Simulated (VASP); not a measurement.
Write the native input for VASP 6.6.1 that does the following.

```yaml
Task: single point
Functional: HSE06
Potentials_or_basis: VASP PAW PBE potentials, release 64 (Sn_d, Se)
Cutoff: 400 eV
k_mesh: 6 × 6 × 4
Occupations: gaussian, width 0.01 eV
Spin: no spin polarisation
Dipole_correction: no
Grid_for_exact_exchange_PRECFOCK: Normal
Further_INCAR_settings: ALGO = Normal; EDIFF = 1e-06; NBANDS = 20
Share_of_exact_exchange: 0.25
Screening_parameter: 0.2079 1/Å
```

The system is SnSe2.

```
Sn Se
1.0
     3.81100    0.00000    0.00000
    -1.90550    3.30042    0.00000
     0.00000    0.00000    6.13600
Sn Se
1 2
Direct
  0.00000 0.00000 0.00000
  0.66667 0.33333 0.75100
  0.33333 0.66667 0.24900
```

These files were run (other wordings do the same):

POSCAR

```
SnSe2
1.0
    3.8110000000      0.0000000000      0.0000000000
   -1.9055000000      3.3004228138      0.0000000000
    0.0000000000      0.0000000000      6.1360000000
Sn Se
1 2
Direct
    0.0000000000      0.0000000000      0.0000000000
    0.6666666667      0.3333333333      0.7510000000
    0.3333333333      0.6666666667      0.2490000000
```

INCAR.step1

```
  PREC = Accurate
  ENCUT = 400
  EDIFF = 1E-5
  ISMEAR = 0
  SIGMA = 0.01
  LREAL = F
  LASPH = T
  NELM = 120
  ALGO = Normal
  ISIF = 2
  LWAVE = T
  LCHARG = F
  NBANDS = 20
  GGA = PE
  GGA_COMPAT = F
  KPAR = 4
```

INCAR.step2

```
  PREC = Accurate
  ENCUT = 400
  EDIFF = 1E-6
  ISMEAR = 0
  SIGMA = 0.01
  LREAL = F
  LASPH = T
  NELM = 120
  ALGO = Normal
  ISIF = 2
  LWAVE = F
  LCHARG = F
  GGA = PE
  LHFCALC = T
  HFSCREEN = 0.2079
  PRECFOCK = Normal
  NBANDS = 20
  ISTART = 1
  GGA_COMPAT = F
  KPAR = 4
```

KPOINTS

```
Automatic mesh
0
Gamma
  6 6 4
```

Potentials or basis: VASP PAW PBE potentials, release 64 (Sn_d, Se).

Command:

```console
$ cat potpaw_PBE.64/Sn_d/POTCAR potpaw_PBE.64/Se/POTCAR > POTCAR
$ cp INCAR.step1 INCAR
$ mpirun -np 4 vasp_std > vasp.out
$ cp INCAR.step2 INCAR
$ mpirun -np 4 vasp_std > vasp.out
```

It gave:

- Pressure: 2.6 GPa
- Largest force: 0.315 eV/Å
- Band gap on the k mesh: 1.53 eV (least direct gap 1.91 eV)

Caveat: the PAW data sets were made with another functional, which shifts forces and pressure a little; spin-orbit coupling is left out, which moves the levels of the heavy elements; this functional lacks dispersion, which binds layers or chains, so the pressure and a relaxed spacing across them are unreliable.

Wall time 25 min on 4 MPI ranks on Oxide Virtual Turin-like Processor, on a shared host, peak memory 0.27 GiB a rank.
